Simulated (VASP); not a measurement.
**I: single point with LDA**

The system is I.

```
I
1.0
    -2.85620    2.85620    1.44746
     2.85620   -2.85620    1.44746
     2.85620    2.85620   -1.44746
I
2
Direct
  0.62500 0.87500 0.75000
  0.37500 0.12500 0.25000
```

```yaml
Program: VASP 6.6.1
Task: single point
Functional: LDA
Potentials_or_basis: VASP PAW LDA potentials, release 64 (I)
Cutoff: 520 eV
k_mesh: 14 × 14 × 14
Occupations: fermi-dirac, width 0.05 eV
Spin: no spin polarisation
```

```json
{"Pressure": "35.1 GPa", "Band gap on the k mesh": "zero (bands 7 and 8 overlap by 4.73 eV)"}
```

Levels at points of the mesh, in eV from the Fermi level:
| k point | band 3 | band 4 | band 5 | band 6 | band 7 | band 8 | band 9 | band 10 | band 11 | band 12 |
| --- | --- | --- | --- | --- | --- | --- | --- | --- | --- | --- |
| (0.00, 0.00, 0.00) | -6.92 | -6.92 | 0.11 | 0.11 | 0.62 | 1.82 | 1.94 | 5.88 | 6.54 | 8.37 |
| (0.50, 0.00, 0.00) | -8.11 | -6.92 | -5.60 | -2.56 | -1.28 | -1.16 | 3.96 | 5.37 | 5.84 | 8.35 |
| (0.50, 0.50, 0.00) | -4.61 | -4.61 | -4.22 | -4.22 | 1.69 | 1.69 | 7.05 | 7.05 | 7.46 | 7.46 |
| (0.50, 0.50, 0.50) | -9.00 | -9.00 | 1.17 | 1.17 | 1.99 | 1.99 | 8.61 | 8.61 | 10.02 | 10.02 |

Wall time 48 s on 1 thread of Intel Xeon 8481C, with other jobs on the host, peak memory 0.25 GiB.

Caveat: the cell stands under pressure; spin-orbit coupling is left out, which moves the levels of the heavy elements.
